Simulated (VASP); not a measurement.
# HoAuF4 (P-1) in VASP: single point with PBE

Aim: the single point of HoAuF4 with PBE.

All numbers are computed with VASP 6.6.1; they aren't measurements. Logs are shortened: lines on timing, memory, paths and dates and some standing lists are left out, and cuts for length are marked.

## (1) The cell of the first run

The typed cell holds 6 atoms: a = 3.468 Å, b = 4.225 Å, c = 9.281 Å, α = 72.59°, β = 90.01°, γ = 90.00°.

The cell was generated, and may not be a known phase.

## (2) Single point, PBE

INCAR

```
PREC = Accurate
ENCUT = 600
EDIFF = 1E-6
ISMEAR = 0
SIGMA = 0.1
LREAL = False
LASPH = True
NELM = 200
ALGO = Normal
ISIF = 2
LWAVE = False
LCHARG = True
GGA = PE
LELF = True
LVHAR = True
NBANDS = 33
GGA_COMPAT = False
LMAXMIX = 6
```

KPOINTS

```
regular mesh
0
Gamma
  6 4 4
```

POSCAR

```
HoAuF4
1.0
    3.4681190192     -0.0235039095     -0.0151982453
    0.0298055898      4.2191737293      0.2142854481
    0.0530495071      2.3244005196      8.9850652058
Ho Au F
1 1 4
Direct
    0.0000000000      0.0000000000      0.5000000000
    0.0000000000      0.5000000000      0.0000000000
    0.4998999463      0.1012469194      0.3504942835
    0.5001000537      0.8987530806      0.6495057165
    0.0000000000      0.5000000000      0.5000000000
    0.0000000000      0.0000000000      0.0000000000
```

Potentials or basis: VASP PAW PBE potentials, release 64 (Ho_3, Au, F), 4f in core.

The run is started by

```
cat potpaw_PBE.64/Ho_3/POTCAR potpaw_PBE.64/Au/POTCAR potpaw_PBE.64/F/POTCAR > POTCAR
mpirun -np 1 vasp_std > vasp.out
```

OUTCAR:

```text
PREC = Accurate
   ENCUT = 600
   EDIFF = 1E-6
   ISMEAR = 0
   LREAL = False
   LASPH = True
   NELM = 200
   ISIF = 2
   GGA = PE

 ion  position               nearest neighbor table
   1  0.000  0.000  0.500-   5 2.11   5 2.11   3 2.18   4 2.18   4 2.18   3 2.18
   2  0.000  0.500  0.000-   6 2.11   6 2.11
   3  0.500  0.101  0.350-   1 2.18   1 2.18
   4  0.500  0.899  0.650-   1 2.18   1 2.18
   5  0.000  0.500  0.500-   1 2.11   1 2.11
   6  0.000  0.000  0.000-   2 2.11   2 2.11

  LATTYP: Found a triclinic cell.
 ALAT       =     8.9731423344
 B/A-ratio  =     0.4708180061
 C/A-ratio  =     0.3865125320
 COS(alpha) =     0.0000645286
 COS(beta)  =     0.0002619848
 COS(gamma) =     0.1612871932

  Lattice vectors:

 A1 = (  -0.0232439173,   1.8947732097,  -8.7707797577)
 A2 = (   0.0298055898,   4.2191737293,   0.2142854481)
 A3 = (   3.4681190192,  -0.0235039095,  -0.0151982453)

Analysis of symmetry for initial positions (statically):
=====================================================================
 Subroutine PRICEL returns:
 Original cell was already a primitive cell.

 Routine SETGRP: Setting up the symmetry group for a
 triclinic supercell.

 Subroutine GETGRP returns: Found  2 space group operations
 (whereof  2 operations were pure point group operations)
 out of a pool of  2 trial point group operations.

The static configuration has the point symmetry S_2 .

Analysis of symmetry for dynamics (positions and initial velocities):
=====================================================================
 Subroutine PRICEL returns:
 Original cell was already a primitive cell.

 Routine SETGRP: Setting up the symmetry group for a
 triclinic supercell.

 Subroutine GETGRP returns: Found  2 space group operations
 (whereof  2 operations were pure point group operations)
 out of a pool of  2 trial point group operations.

The dynamic configuration has the point symmetry S_2 .

 Subroutine INISYM returns: Found  2 space group operations
 (whereof  2 operations are pure point group operations),
 and found     1 'primitive' translations

----------------------------------------------------------------------------------------

                                     Primitive cell

  volume of cell :     129.7558

  direct lattice vectors                    reciprocal lattice vectors
     3.468119019 -0.023503909 -0.015198245     0.288322126 -0.001976308 -0.001191045
     0.029805590  4.219173729  0.214285448     0.001355295  0.240159466 -0.062136298
     0.053049507  2.324400520  8.985065206     0.000455375 -0.005730923  0.112775676

  length of vectors
     3.468231963  4.224716983  9.281004729     0.288331359  0.248071210  0.112922114

  position of ions in fractional coordinates (direct lattice)
     0.000000000  1.000000000  0.500000000
     0.000000000  0.500000000  0.000000000
     0.499899946  0.101246919  0.350494283
     0.500100054  0.898753081  0.649505717
     0.000000000  0.500000000  0.500000000
     0.000000000  0.000000000  0.000000000

  ion indices of the primitive-cell ions
   primitive index   ion index
                 1           1
                 2           2
                 3           3
                 4           4
                 5           5
                 6           6

----------------------------------------------------------------------------------------

 KPOINTS: regular mesh

Automatic generation of k-mesh.
 Grid dimensions read from file:
 generate k-points for:    6    4    4

 Generating k-lattice:

  Cartesian coordinates                     Fractional coordinates (reciprocal lattice)
     0.048053688 -0.000329385 -0.000198507     0.166666667  0.000000000  0.000000000
     0.000338824  0.060039866 -0.015534074     0.000000000  0.250000000 -0.000000000
     0.000113844 -0.001432731  0.028193919    -0.000000000  0.000000000  0.250000000

  Length of vectors
     0.048055226  0.062017803  0.028230529

  Shift w.r.t. Gamma in fractional coordinates (k-lattice)
     0.000000000  0.000000000  0.000000000

 Subroutine IBZKPT returns following result:
 ===========================================

 Found     52 irreducible k-points:

 Following reciprocal coordinates:
            Coordinates               Weight
  0.000000  0.000000  0.000000      1.000000
  0.166667  0.000000 -0.000000      2.000000
  0.333333  0.000000 -0.000000      2.000000
  0.500000  0.000000 -0.000000      1.000000
  0.000000  0.250000 -0.000000      2.000000
  0.166667  0.250000 -0.000000      2.000000
[... 16 lines left out ...]
  0.333333  0.250000  0.250000      2.000000
  0.500000  0.250000  0.250000      2.000000
 [... further k-points ...]
   k-points           NKPTS =     52   k-points in BZ     NKDIM =     52   number of bands    NBANDS=     33
   number of dos      NEDOS =    301   number of ions     NIONS =      6
   total plane-waves  NPLWV =  80640
   dimension x,y,z NGX =    28 NGY =   36 NGZ =   80
   dimension x,y,z NGXF=    56 NGYF=   72 NGZF=  160
   ions per type =               1   1   4
   NGX,Y,Z   is equivalent  to a cutoff of  13.42, 14.17, 14.33 a.u.
   NGXF,Y,Z  is equivalent  to a cutoff of  26.84, 28.33, 28.66 a.u.
 SYSTEM =  unknown system
   PREC   = accura    normal or accurate (medium, high low for compatibility)
   ISTART =      0    job   : 0-new  1-cont  2-samecut
   ICHARG =      2    charge: 1-file 2-atom 10-const
   ISPIN  =      1    spin polarized calculation?
   LNONCOLLINEAR =      F non collinear calculations
   LSORBIT =      F    spin-orbit coupling
   LASPH  =      T    aspherical Exc in radial PAW
   ENCUT  =  600.0 eV  44.10 Ry    6.64 a.u.   6.93  8.44 18.54*2*pi/ulx,y,z
   NELM   =    200;   NELMIN=  2; NELMDL= -5     # of ELM steps
   EDIFF  = 0.1E-05   stopping-criterion for ELM
   LREAL  =      F    real-space projection
   EDIFFG = 0.1E-04   stopping-criterion for IOM
   NSW    =      0    number of steps for IOM
   IBRION =     -1    ionic relax: 0-MD 1-quasi-New 2-CG
   NFREE  =      0    steps in history (QN), initial steepest desc. (CG)
   ISIF   =      2    stress and relaxation
   ISYM   =      2    0-nonsym 1-usesym 2-fastsym
   POTIM  = 0.5000    time-step for ionic-motion
   TEBEG  =    0.0;   TEEND  =   0.0 temperature during run
   PSTRESS=    0.0 pullay stress
   NELECT =      48.0000    total number of electrons
   NUPDOWN=      -1.0000    fix difference up-down
   EMIN   =  10.00;   EMAX   =-10.00  energy-range for DOS
   EFERMI =   0.00;   METHOD = LEGACY
   ISMEAR =     0;   SIGMA  =   0.10  broadening in eV -4-tet -1-fermi 0-gaus
   EFERMI_NEDOS =   21; number of points for ismear=-14 and -15
   IALGO  =     38    algorithm
   IMIX   =      4    mixing-type and parameters
     AMIX     =   0.40;   BMIX     =  1.00
     AMIX_MAG =   1.60;   BMIX_MAG =  1.00
  volume/ion in A,a.u.               =      21.63       145.94
  Fermi-wavevector in a.u.,A,eV,Ry     =   1.175203  2.220812 18.791043  1.381103
  Thomas-Fermi vector in A             =   2.311588
   LORBIT       =      0    0 simple, 1 ext, 2 COOP (PROOUT), +10 PAW based schemes
   GGA     = PE    functional components
   LHFCALC =     F    Hartree Fock is set to
   AEXX    =    0.0000 exact exchange contribution
   IVDW    =     0    specifies the selected vdW correction
   LEPSILON=     F    determine dielectric tensor
   LRPA    =     F    only Hartree local field effects (RPA)
 non-spin polarized calculation
 Gauss-broadening in eV      SIGMA  =   0.10
  energy-cutoff  :      600.00
  volume of cell :      129.76
 maximum number of plane-waves:      4362
   NGX = 13   NGY = 17   NGZ = 37

 number of electron      47.9999990 magnetization

 Free energy of the ion-electron system (eV)
  ---------------------------------------------------
  ext. energy  EPLUGINS =         0.00000000
  ---------------------------------------------------
  free energy    TOTEN  =       -31.65142818 eV

  energy without entropy =      -31.65038806  energy(sigma->0) =      -31.65090812

 E-fermi :  -0.3267     XC(G=0):  -7.8395

 val. band max:       -0.4478128963   @ k =   0.5000   0.5000  -0.0000
 cond. band min:      -0.2323407817   @ k =   0.0000   0.0000   0.0000
 fundamental gap:      0.2154721147
 Fermi energy:        -0.3267440392

 k-point     1 :       0.0000    0.0000    0.0000
  band No.  band energies     occupation
      1     -25.0416      2.00000
      2     -24.1802      2.00000
      3     -23.7540      2.00000
      4     -23.6341      2.00000
      5     -23.3896      2.00000
      6     -23.0233      2.00000
[... 25 lines left out ...]
     32       9.0178      0.00000
     33       9.0183      0.00000

 k-point     2 :       0.1667    0.0000   -0.0000
  band No.  band energies     occupation
      1     -24.8568      2.00000
      2     -24.6307      2.00000
      3     -24.1628      2.00000
      4     -23.7423      2.00000
      5     -23.0156      2.00000
      6     -22.3652      2.00000
[... 25 lines left out ...]
     32       8.4460      0.00000
     33       9.5717      0.00000

 k-point     3 :       0.3333    0.0000   -0.0000
  band No.  band energies     occupation
      1     -25.4129      2.00000
      2     -24.3304      2.00000
      3     -24.1498      2.00000
      4     -23.7190      2.00000
      5     -22.9999      2.00000
      6     -22.6678      2.00000
[... 25 lines left out ...]
     32       7.8289      0.00000
     33       8.1144      0.00000

 k-point     4 :       0.5000    0.0000   -0.0000
  band No.  band energies     occupation
      1     -25.6965      2.00000
      2     -24.1422      2.00000
      3     -23.7072      2.00000
      4     -23.6037      2.00000
      5     -23.4884      2.00000
      6     -22.9919      2.00000
[... 673 lines left out ...]
     32       8.4492      0.00000
     33       8.5729      0.00000

 k-point    23 :       0.3333    0.2500    0.2500
  band No.  band energies     occupation
      1     -25.4125      2.00000
      2     -25.3705      2.00000
      3     -24.3264      2.00000
      4     -22.9121      2.00000
      5     -22.6649      2.00000
      6     -22.1408      2.00000
[... 25 lines left out ...]
     32       7.9668      0.00000
     33       9.0314      0.00000

 k-point    24 :       0.5000    0.2500    0.2500
  band No.  band energies     occupation
      1     -25.6919      2.00000
      2     -25.3638      2.00000
      3     -23.5985      2.00000
      4     -23.4868      2.00000
      5     -22.9044      2.00000
      6     -22.1330      2.00000
[... 25 lines left out ...]
     32       8.5021      0.00000
     33       8.5449      0.00000

 [... further k-points ...]

------------------------ aborting loop because EDIFF is reached ----------------------------------------

  FORCE on cell =-STRESS in cart. coord.  units (eV):
  Direction    XX          YY          ZZ          XY          YZ          ZX
  --------------------------------------------------------------------------------------
  -------------------------------------------------------------------------------------
  Total        0.5816747      0.6094591      0.2961855      0.0044006      0.0525041     -0.0011937
  in kB        7.1823080      7.5253788      3.6571905      0.0543368      0.6483020     -0.0147395
  external PRESSURE =       6.1216258 kB  Pullay stress =       0.0000000 kB

 VOLUME and BASIS-vectors are now :
 -----------------------------------------------------------------------------
  energy-cutoff  :      600.00
  volume of cell :      129.76
      direct lattice vectors                 reciprocal lattice vectors
     3.468119019 -0.023503909 -0.015198245     0.288322126 -0.001976308 -0.001191045
     0.029805590  4.219173729  0.214285448     0.001355295  0.240159466 -0.062136298
     0.053049507  2.324400520  8.985065206     0.000455375 -0.005730923  0.112775676

 POSITION                                       TOTAL-FORCE (eV/Angst)
 -----------------------------------------------------------------------------------
      0.02652      1.16220      4.49253        -0.000000      0.000000      0.000000
      0.01490      2.10959      0.10714        -0.000000      0.000000      0.000000
      1.75532      1.23012      3.16331        -0.000560      0.008591     -0.161352
      1.79565      5.28995      6.02084         0.000560     -0.008591      0.161352
      0.04143      3.27179      4.59968        -0.000000     -0.000000      0.000000
      0.00000      0.00000      0.00000        -0.000000      0.000000      0.000000
 -----------------------------------------------------------------------------------
    total drift:                                0.000000     -0.000000      0.000000

  FREE ENERGIE OF THE ION-ELECTRON SYSTEM (eV)
  ---------------------------------------------------
  free  energy   TOTEN  =       -31.6514281824 eV

  energy  without entropy=      -31.6503880567  energy(sigma->0) =      -31.65090812
```

Run time: 5.9 min. Hardware: 1 thread of Intel Xeon (Emerald Rapids), shared host; peak memory 0.44 GiB.

Results:

```
Free energy            : -31.6514 eV
Pressure               : 0.6 GPa
Largest force          : 0.162 eV/Å
Band gap on the k mesh : 0.22 eV (least direct gap 1.66 eV)
```

Forces on the atoms (eV/Å):
```
Ho   0.000  0.000  0.000
Au   0.000  0.000  0.000
F   -0.001  0.009 -0.161
F    0.001 -0.009  0.161
F    0.000  0.000  0.000
F    0.000  0.000  0.000
```

Caveat: spin-orbit coupling is left out, which moves the levels of the heavy elements; the 4f electrons are frozen in the core, so they carry no moment and show no levels. Spin polarisation is off, so any magnetic state and its effect on volume and gap are missing.
